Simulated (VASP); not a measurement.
# Li4Hf4Se7 (a cell with a defect) in VASP: relaxation of the atoms with LDA

Aim: the relaxation of the atoms of Li4Hf4Se7 (a cell with a defect) with LDA.

Program: VASP 6.6.1. These are calculated values, not measurements. Logs are shortened: lines on timing, memory, paths and dates and some standing lists are left out, and cuts for length are marked.

## Step 1: The cell of the first run

The cell holds a defect, 15 atoms: a = 7.412 Å, b = 7.412 Å, c = 6.600 Å, α = 90.00°, β = 90.00°, γ = 120.00°.

## Step 2: Relaxation of the atoms, LDA

Contents of INCAR:

```
ALGO     = Normal         # electronic algorithm
EDIFF    = 1E-7           # SCF threshold, eV
EDIFFG   = -0.03          # ionic threshold
ENCUT    = 650            # plane-wave cutoff, eV
GGA_COMPAT= False        
IBRION   = 2              # ionic algorithm
ISIF     = 2              # what is computed and relaxed
ISMEAR   = -1             # smearing method
LASPH    = True           # aspherical terms in the spheres
LCHARG   = False          # write CHGCAR
LREAL    = False          # projectors in reciprocal space
LWAVE    = False          # write WAVECAR
NELM     = 120            # most SCF steps
NELMIN   = 4            
NSW      = 45             # ionic steps
PREC     = Accurate       # precision mode
SIGMA    = 0.15           # smearing width, eV
```

Contents of KPOINTS:

```
k-points
0
Gamma
  2 2 2
```

Contents of POSCAR:

```
Li4Hf4Se7
1.0
    7.4119558916      0.0000000000      0.0000000000
   -3.7059779458      6.4189420939      0.0000000000
    0.0000000000      0.0000000000      6.5995640000
Li Hf Se
4 4 7
Direct
    0.0000000000      0.0000000000      0.5000000000
    0.0000000000      0.5000000000      0.5000000000
    0.5000000000      0.0000000000      0.5000000000
    0.5000000000      0.5000000000      0.5000000000
    0.0000000000      0.0000000000      0.0000000000
    0.0000000000      0.5000000000      0.0000000000
    0.5000000000      0.0000000000      0.0000000000
    0.5000000000      0.5000000000      0.0000000000
    0.1666666667      0.3333333333      0.2483030000
    0.1666666667      0.8333333333      0.2483030000
    0.3333333333      0.6666666667      0.7516970000
    0.6666666667      0.3333333333      0.2483030000
    0.8333333333      0.1666666667      0.7516970000
    0.6666666667      0.8333333333      0.2483030000
    0.8333333333      0.6666666667      0.7516970000
```

Potentials or basis: VASP PAW LDA potentials, release 64 (Li_sv, Hf_pv, Se).

Run with:

```
$ cat potpaw_LDA.64/Li_sv/POTCAR potpaw_LDA.64/Hf_pv/POTCAR potpaw_LDA.64/Se/POTCAR > POTCAR
$ mpirun -np 1 vasp_std > vasp.out
```

OUTCAR:

```text
EDIFF = 1E-7
   EDIFFG = -0.03
   ENCUT = 650
   IBRION = 2
   ISIF = 2
   ISMEAR = -1
   LASPH = True
   LREAL = False
   NELM = 120
   NELMIN = 4
   NSW = 45
   PREC = Accurate

 ion  position               nearest neighbor table
   1  0.000  0.000  0.500-
   2  0.000  0.500  0.500-
   3  0.500  0.000  0.500-
   4  0.500  0.500  0.500-
   5  0.000  0.000  0.000-  14 2.70   9 2.70  15 2.70  10 2.70  13 2.70   7 3.71   7 3.71   6 3.71
                             6 3.71   8 3.71   8 3.71
   6  0.000  0.500  0.000-  11 2.70  12 2.70  10 2.70  13 2.70   9 2.70  15 2.70   8 3.71   8 3.71
                             5 3.71   5 3.71   7 3.71   7 3.71
   7  0.500  0.000  0.000-  10 2.70  13 2.70  12 2.70  11 2.70  14 2.70   5 3.71   5 3.71   6 3.71
                             8 3.71   8 3.71   6 3.71
   8  0.500  0.500  0.000-   9 2.70  15 2.70  14 2.70  11 2.70  12 2.70   6 3.71   6 3.71   5 3.71
                             7 3.71   7 3.71   5 3.71
   9  0.167  0.333  0.248-   8 2.70   5 2.70   6 2.70
  10  0.167  0.833  0.248-   7 2.70   6 2.70   5 2.70
  11  0.333  0.667  0.752-   6 2.70   7 2.70   8 2.70
  12  0.667  0.333  0.248-   6 2.70   7 2.70   8 2.70
  13  0.833  0.167  0.752-   7 2.70   6 2.70   5 2.70
  14  0.667  0.833  0.248-   5 2.70   8 2.70   7 2.70
  15  0.833  0.667  0.752-   8 2.70   5 2.70   6 2.70

  LATTYP: Found a hexagonal cell.
 ALAT       =     7.4119558916
 C/A-ratio  =     0.8903943974

  Lattice vectors:

 A1 = (   7.4119558916,   0.0000000000,   0.0000000000)
 A2 = (  -3.7059779458,   6.4189420939,   0.0000000000)
 A3 = (   0.0000000000,   0.0000000000,   6.5995640000)

Analysis of symmetry for initial positions (statically):
=====================================================================
 Subroutine PRICEL returns:
 Original cell was already a primitive cell.

 Routine SETGRP: Setting up the symmetry group for a
 hexagonal supercell.

 Subroutine GETGRP returns: Found  6 space group operations
 (whereof  2 operations were pure point group operations)
 out of a pool of 24 trial point group operations.

The static configuration has the point symmetry C_1h.
 The point group associated with its full space group is C_3v.

Analysis of symmetry for dynamics (positions and initial velocities):
=====================================================================
 Subroutine PRICEL returns:
 Original cell was already a primitive cell.

 Routine SETGRP: Setting up the symmetry group for a
 hexagonal supercell.

 Subroutine GETGRP returns: Found  6 space group operations
 (whereof  2 operations were pure point group operations)
 out of a pool of 24 trial point group operations.

The dynamic configuration has the point symmetry C_1h.
 The point group associated with its full space group is C_3v.

 Subroutine INISYM returns: Found  6 space group operations
 (whereof  2 operations are pure point group operations),
 and found     1 'primitive' translations

----------------------------------------------------------------------------------------

                                     Primitive cell

  volume of cell :     313.9869

  direct lattice vectors                    reciprocal lattice vectors
     7.411955892  0.000000000  0.000000000     0.134917155  0.077894456  0.000000000
    -3.705977946  6.418942094  0.000000000     0.000000000  0.155788911  0.000000000
     0.000000000  0.000000000  6.599564000     0.000000000  0.000000000  0.151525161

  length of vectors
     7.411955892  7.411955892  6.599564000     0.155788911  0.155788911  0.151525161

  position of ions in fractional coordinates (direct lattice)
     0.000000000  0.000000000  0.500000000
     0.000000000  0.500000000  0.500000000
     0.500000000  0.000000000  0.500000000
     0.500000000  0.500000000  0.500000000
     0.000000000  0.000000000  0.000000000
     0.000000000  0.500000000  0.000000000
     0.500000000  0.000000000  0.000000000
     0.500000000  0.500000000  0.000000000
     0.166666667  0.333333333  0.248303000
     0.166666667  0.833333333  0.248303000
     0.333333333  0.666666667  0.751697000
     0.666666667  0.333333333  0.248303000
     0.833333333  0.166666667  0.751697000
     0.666666667  0.833333333  0.248303000
     0.833333333  0.666666667  0.751697000

  ion indices of the primitive-cell ions
   primitive index   ion index
                 1           1
                 2           2
                 3           3
                 4           4
                 5           5
                 6           6
                 7           7
                 8           8
                 9           9
                10          10
                11          11
                12          12
                13          13
                14          14
                15          15

----------------------------------------------------------------------------------------

 KPOINTS: k-points

Automatic generation of k-mesh.
 Grid dimensions read from file:
 generate k-points for:    2    2    2

 Generating k-lattice:

  Cartesian coordinates                     Fractional coordinates (reciprocal lattice)
     0.067458577  0.038947228  0.000000000     0.500000000  0.000000000  0.000000000
     0.000000000  0.077894456  0.000000000     0.000000000  0.500000000  0.000000000
     0.000000000  0.000000000  0.075762581     0.000000000  0.000000000  0.500000000

  Length of vectors
     0.077894456  0.077894456  0.075762581

  Shift w.r.t. Gamma in fractional coordinates (k-lattice)
     0.000000000  0.000000000  0.000000000

 Subroutine IBZKPT returns following result:
 ===========================================

 Found      4 irreducible k-points:

 Following reciprocal coordinates:
            Coordinates               Weight
  0.000000  0.000000  0.000000      1.000000
  0.500000  0.000000  0.000000      3.000000
  0.000000  0.000000  0.500000      1.000000
  0.500000  0.000000  0.500000      3.000000
   k-points           NKPTS =      4   k-points in BZ     NKDIM =      4   number of bands    NBANDS=     56
   number of dos      NEDOS =    301   number of ions     NIONS =     15
   total plane-waves  NPLWV = 229376
   dimension x,y,z NGX =    64 NGY =   64 NGZ =   56
   dimension x,y,z NGXF=   128 NGYF=  128 NGZF=  112
   ions per type =               4   4   7
   NGX,Y,Z   is equivalent  to a cutoff of  14.35, 14.35, 14.11 a.u.
   NGXF,Y,Z  is equivalent  to a cutoff of  28.71, 28.71, 28.21 a.u.
 SYSTEM =  unknown system
   PREC   = accura    normal or accurate (medium, high low for compatibility)
   ISTART =      0    job   : 0-new  1-cont  2-samecut
   ICHARG =      2    charge: 1-file 2-atom 10-const
   ISPIN  =      1    spin polarized calculation?
   LNONCOLLINEAR =      F non collinear calculations
   LSORBIT =      F    spin-orbit coupling
   LASPH  =      T    aspherical Exc in radial PAW
   ENCUT  =  650.0 eV  47.77 Ry    6.91 a.u.  15.41 15.41 13.72*2*pi/ulx,y,z
   NELM   =    120;   NELMIN=  4; NELMDL= -5     # of ELM steps
   EDIFF  = 0.1E-06   stopping-criterion for ELM
   LREAL  =      F    real-space projection
   EDIFFG = -.3E-01   stopping-criterion for IOM
   NSW    =     45    number of steps for IOM
   IBRION =      2    ionic relax: 0-MD 1-quasi-New 2-CG
   NFREE  =      1    steps in history (QN), initial steepest desc. (CG)
   ISIF   =      2    stress and relaxation
   ISYM   =      2    0-nonsym 1-usesym 2-fastsym
   POTIM  = 0.5000    time-step for ionic-motion
   TEBEG  =    0.0;   TEEND  =   0.0 temperature during run
   PSTRESS=    0.0 pullay stress
   NELECT =      94.0000    total number of electrons
   NUPDOWN=      -1.0000    fix difference up-down
   EMIN   =  10.00;   EMAX   =-10.00  energy-range for DOS
   EFERMI =   0.00;   METHOD = LEGACY
   ISMEAR =    -1;   SIGMA  =   0.15  broadening in eV -4-tet -1-fermi 0-gaus
   EFERMI_NEDOS =   21; number of points for ismear=-14 and -15
   IALGO  =     38    algorithm
   IMIX   =      4    mixing-type and parameters
     AMIX     =   0.40;   BMIX     =  1.00
     AMIX_MAG =   1.60;   BMIX_MAG =  1.00
  volume/ion in A,a.u.               =      20.93       141.26
  Fermi-wavevector in a.u.,A,eV,Ry     =   1.095167  2.069565 16.318696  1.199390
  Thomas-Fermi vector in A             =   2.231485
   LORBIT       =      0    0 simple, 1 ext, 2 COOP (PROOUT), +10 PAW based schemes
   GGA     = CA    functional components
   LHFCALC =     F    Hartree Fock is set to
   AEXX    =    0.0000 exact exchange contribution
   IVDW    =     0    specifies the selected vdW correction
   LEPSILON=     F    determine dielectric tensor
   LRPA    =     F    only Hartree local field effects (RPA)
 conjugate gradient relaxation of ions
 non-spin polarized calculation
  energy-cutoff  :      650.00
  volume of cell :      313.99
 maximum number of plane-waves:     11872
 NGX is ok and might be reduce to    64

--------------------------------------- Ionic step        1  -------------------------------------------

 number of electron      94.0000013 magnetization

 Free energy of the ion-electron system (eV)
  ---------------------------------------------------
  ext. energy  EPLUGINS =         0.00000000
  ---------------------------------------------------
  free energy    TOTEN  =       -97.90100870 eV

  energy without entropy =      -97.50662251  energy(sigma->0) =      -97.70381560

------------------------ aborting loop because EDIFF is reached ----------------------------------------

  FORCE on cell =-STRESS in cart. coord.  units (eV):
  Direction    XX          YY          ZZ          XY          YZ          ZX
  --------------------------------------------------------------------------------------
  -------------------------------------------------------------------------------------
  Total      -12.0815777    -12.0815777     -8.1905859      0.0000000      0.0000000      0.0000000
  in kB      -61.6485272    -61.6485272    -41.7940084      0.0000000      0.0000000      0.0000000
  external PRESSURE =     -55.0303543 kB  Pullay stress =       0.0000000 kB
[... 128 lines left out ...]
  FREE ENERGIE OF THE ION-ELECTRON SYSTEM (eV)
  ---------------------------------------------------
  free  energy   TOTEN  =       -97.9312891368 eV

  energy  without entropy=      -97.5473894331  energy(sigma->0) =      -97.73933928

[... ionic steps 4 to 11 ...]

--------------------------------------- Ionic step       12  -------------------------------------------

 number of electron      94.0000009 magnetization

------------------------ aborting loop because EDIFF is reached ----------------------------------------

  FORCE on cell =-STRESS in cart. coord.  units (eV):
  Direction    XX          YY          ZZ          XY          YZ          ZX
  --------------------------------------------------------------------------------------
  -------------------------------------------------------------------------------------
  Total      -11.6637481    -11.6637481     -6.2760869      0.0000000      0.0000000      0.0000000
  in kB      -59.5164730    -59.5164730    -32.0249162      0.0000000      0.0000000      0.0000000
  external PRESSURE =     -50.3526207 kB  Pullay stress =       0.0000000 kB
[... 83 lines left out ...]
  energy  without entropy=      -97.6324074793  energy(sigma->0) =      -97.80229127

--------------------------------------- Ionic step       14  -------------------------------------------

 number of electron      94.0000013 magnetization

 Free energy of the ion-electron system (eV)
  ---------------------------------------------------
  ext. energy  EPLUGINS =         0.00000000
  ---------------------------------------------------
  free energy    TOTEN  =       -97.97240200 eV

  energy without entropy =      -97.63315828  energy(sigma->0) =      -97.80278014

 E-fermi :   4.4588     XC(G=0):  -9.8449

 val. band max:        4.3259992114   @ k =   0.5000   0.0000   0.5000
 cond. band min:       4.7900397307   @ k =   0.0000   0.0000   0.0000
 fundamental gap:      0.4640405192
 Fermi energy:         4.4588342456

 k-point     1 :       0.0000    0.0000    0.0000
  band No.  band energies     occupation
      1     -41.6482      2.00000
      2     -41.6469      2.00000
      3     -41.6469      2.00000
      4     -41.4244      2.00000
      5     -27.1519      2.00000
      6     -27.1519      2.00000
[... 48 lines left out ...]
     55       7.1760      0.00000
     56       7.1760      0.00000

 k-point     2 :       0.5000    0.0000    0.0000
  band No.  band energies     occupation
      1     -41.6480      2.00000
      2     -41.6471      2.00000
      3     -41.6469      2.00000
      4     -41.4244      2.00000
      5     -27.1245      2.00000
      6     -27.1042      2.00000
[... 48 lines left out ...]
     55       6.2624      0.00001
     56       6.7427      0.00000

 k-point     3 :       0.0000    0.0000    0.5000
  band No.  band energies     occupation
      1     -41.6482      2.00000
      2     -41.6469      2.00000
      3     -41.6469      2.00000
      4     -41.4244      2.00000
      5     -27.1519      2.00000
      6     -27.1519      2.00000
[... 48 lines left out ...]
     55       7.1471      0.00000
     56       7.1471      0.00000

 k-point     4 :       0.5000    0.0000    0.5000
  band No.  band energies     occupation
      1     -41.6479      2.00000
      2     -41.6471      2.00000
      3     -41.6469      2.00000
      4     -41.4244      2.00000
      5     -27.1245      2.00000
      6     -27.1042      2.00000
[... 90 lines left out ...]
  FREE ENERGIE OF THE ION-ELECTRON SYSTEM (eV)
  ---------------------------------------------------
  free  energy   TOTEN  =       -97.9724020047 eV

  energy  without entropy=      -97.6331582825  energy(sigma->0) =      -97.80278014

 reached required accuracy - stopping structural energy minimisation
```

Run time: 22 min. Hardware: 1 thread of Intel Xeon (Emerald Rapids), shared host; peak memory 0.46 GiB.

What came out:

| Property | Result |
| --- | --- |
| Free energy | -97.9724 eV |
| Energy gained by relaxing | 4.8 meV/atom |
| Ionic steps | 14 |
| Pressure after relaxing | -5.0 GPa |
| Largest force after relaxing | 0.024 eV/Å |
| Band gap on the k mesh | zero (bands 47 and 48 overlap by 0.64 eV) |

Forces in eV/Å, atoms in the order of the input:
```
Li  -0.002 -0.001  0.010
Li   0.000  0.000 -0.001
Li   0.002 -0.001  0.010
Li   0.000  0.003  0.010
Hf   0.017  0.010 -0.002
Hf   0.000  0.000 -0.024
Hf  -0.017  0.010 -0.002
Hf   0.000 -0.019 -0.002
Se   0.002 -0.001  0.001
Se   0.000  0.003  0.001
Se   0.004  0.002  0.002
Se  -0.002 -0.001  0.001
Se   0.000 -0.005  0.002
Se   0.000  0.000 -0.008
Se  -0.004  0.002  0.002
```

Stress tensor (GPa, compression positive):
```
-5.92  0.00  0.00
 0.00 -5.92  0.00
 0.00  0.00 -3.14
```

Step by step:
| step | energy change (eV) | largest force (eV/Å) | pressure (GPa) |
| --- | --- | --- | --- |
| 1 | 0.0000 | 0.5498 | -5.50 |
| 2 | -0.0256 | 0.2824 | -5.19 |
| 3 | -0.0303 | 0.1733 | -4.96 |
| 4 | -0.0404 | 0.1433 | -4.88 |
| 5 | -0.0462 | 0.2149 | -4.75 |
| 6 | -0.0550 | 0.1082 | -4.86 |
| 7 | -0.0596 | 0.0860 | -5.00 |
| 8 | -0.0627 | 0.0775 | -5.05 |
| 9 | -0.0642 | 0.0670 | -5.12 |
| 10 | -0.0668 | 0.0552 | -5.11 |
| 11 | -0.0691 | 0.1007 | -5.09 |
| 12 | -0.0709 | 0.0407 | -5.04 |
| 13 | -0.0712 | 0.0406 | -5.00 |
| 14 | -0.0714 | 0.0237 | -4.99 |

Final structure:
```cif
data_structure
_symmetry_space_group_name_H-M 'P 1'
_symmetry_Int_Tables_number 1
_cell_length_a 7.4120
_cell_length_b 7.4120
_cell_length_c 6.5996
_cell_angle_alpha 90.000
_cell_angle_beta 90.000
_cell_angle_gamma 120.000
_cell_volume 313.99
loop_
_atom_site_label
_atom_site_type_symbol
_atom_site_fract_x
_atom_site_fract_y
_atom_site_fract_z
_atom_site_occupancy
Li1 Li 0.98525 0.99262 0.49122 1
Li2 Li 0.00000 0.50000 0.50235 1
Li3 Li 0.50738 0.99262 0.49122 1
Li4 Li 0.50738 0.51475 0.49122 1
Hf1 Hf 0.01229 0.00614 0.00216 1
Hf2 Hf 0.00000 0.50000 0.00344 1
Hf3 Hf 0.49386 0.00614 0.00216 1
Hf4 Hf 0.49386 0.48771 0.00216 1
Se1 Se 0.16669 0.33331 0.25241 1
Se2 Se 0.16669 0.83338 0.25241 1
Se3 Se 0.33338 0.66669 0.75798 1
Se4 Se 0.66662 0.33331 0.25241 1
Se5 Se 0.83331 0.16662 0.75798 1
Se6 Se 0.66667 0.83333 0.23122 1
Se7 Se 0.83331 0.66669 0.75798 1
```

Caveat: the k points lie up to 0.49 Å⁻¹ apart, too coarse for converged energies and pressures of a metal; spin-orbit coupling is left out, which moves the levels of the heavy elements.

The gap in the log of VASP goes by the Fermi energy; the results here count the filled bands.